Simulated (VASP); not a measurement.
Ta:

```
Ta
1.0
     4.16000    0.00000    0.00000
     0.00000    4.16000    0.00000
     0.00000    0.00000    4.16000
Ta
4
Direct
  0.00000 0.00000 0.00000
  0.00000 0.50000 0.50000
  0.50000 0.00000 0.50000
  0.50000 0.50000 0.00000
```

This isn't the form of Ta at room conditions, which is bcc.

* Program: VASP 6.6.1
* Task: relaxation of cell and atoms
* Functional: PBE
* Potentials or basis: VASP PAW PBE potentials, release 64 (Ta_pv)
* Cutoff: 500 eV
* k mesh: 5 × 5 × 5
* Occupations: methfessel-paxton, width 0.05 eV
* Spin: no spin polarisation

At the start: pressure 9.0 GPa; volume 18.00 Å³/atom.

**Question.** Where does the relaxation end?

**Answer.** Over 4 steps the energy falls by 22.1 meV/atom and the volume is 18.80 Å³/atom (+4.5 %); space group Fm-3m (No. 225, to 0.1 Å) before and after.

The path:
```csv
step,energy change (eV),largest force (eV/Å),pressure (GPa),volume (Å³)
1,0.0000,0.0000,9.04,71.99
2,0.3391,0.0000,-15.88,83.10
3,-0.0883,0.0000,-0.24,75.30
4,-0.0884,0.0000,0.00,75.21
```

Final structure:
```
Ta
1.0
     4.22100    0.00000    0.00000
     0.00000    4.22100    0.00000
     0.00000    0.00000    4.22100
Ta
4
Direct
  0.00000 0.00000 0.00000
  0.00000 0.50000 0.50000
  0.50000 0.00000 0.50000
  0.50000 0.50000 0.00000
```

Cost: the PBE cell relaxation behind this (4 atoms in its input) took 1.8 min on one MPI rank of Intel Xeon (Emerald Rapids). Command: `mpirun -np 1 vasp_std > vasp.out`. The host was shared, so the time is rough.
